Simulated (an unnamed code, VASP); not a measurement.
KBr in VASP and in the unnamed code

```
K Br
1.0
     0.09659    3.30225    3.30225
     3.30225    0.09659    3.30225
     3.39884    3.39884    0.00000
K Br
1 1
Cartesian
  0.0000 0.0000 0.0000
  3.3988 3.3988 3.3022
```

Change from the starting cell: shear_xy strain +5.8%.

Alike in both runs: task single point; functional PBE; k mesh 6 × 6 × 6; occupations fermi-dirac, width 0.02 eV; no spin polarisation.

```csv
,VASP,unnamed code
version,VASP 6.6.1,unnamed code
potentials or method,"VASP PAW PBE potentials, release 64 (K_sv, Br)","plane waves, PAW"
plane-wave cutoff (eV),520,420
valence electrons in the cell,16,16
```

```csv
,VASP,unnamed code,unnamed code less VASP
gap on the k mesh at the Fermi level (eV),4.35,4.35,+0.002
pressure (GPa),0.7,0.7,-0.04
"traceless stress, the component that is largest in VASP (GPa)",-0.29,-0.30,-0.003
```
